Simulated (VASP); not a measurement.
Input of a VASP 6.6.1 run:

The input INCAR:

```
SYSTEM = Cr
  PREC = Accurate
  ENCUT = 520
  EDIFF = 1E-6
  ISMEAR = 0
  SIGMA = 0.15
  LREAL = .False.
  LASPH = .True.
  NELM = 60
  ALGO = Fast
  ISIF = 2
  LWAVE = .False.
  LCHARG = .False.
  GGA = PS
  NBANDS = 12
```

File KPOINTS:

```
regular mesh
0
Gamma
  24 24 24
  0 0 0
```

The input POSCAR:

```
Cr
1.0
   -1.5140475000      1.5140475000      1.4059012500
    1.5140475000     -1.5140475000      1.4059012500
    1.5140475000      1.5140475000     -1.4059012500
Cr
1
Direct
    0.0000000000      0.0000000000      0.0000000000
```

Potentials or basis: VASP PAW PBE potentials, release 64 (Cr_pv).

Command:

```sh
$ cat potpaw_PBE.64/Cr_pv/POTCAR > POTCAR
$ mpirun -np 1 vasp_std > vasp.out
```

(1) Estimate the pressure.

(2) What does it give for the band gap on the k mesh?

Answers

(1) -29.6 GPa.

(2) zero (band 6 reaches 11.42 eV, above the bottom of band 7 at 8.62 eV).

Caveat: the cell differs from its parent crystal (strain +0.050 along x and y, -0.025 along z); the PAW data sets were made with another functional, which shifts forces and pressure a little; the run has no spin polarisation.

The PBEsol single point behind this needed 76 s (wall time) on one MPI rank of Intel Xeon Platinum 8488C (Sapphire Rapids). The host was shared with other jobs, which can slow a run.
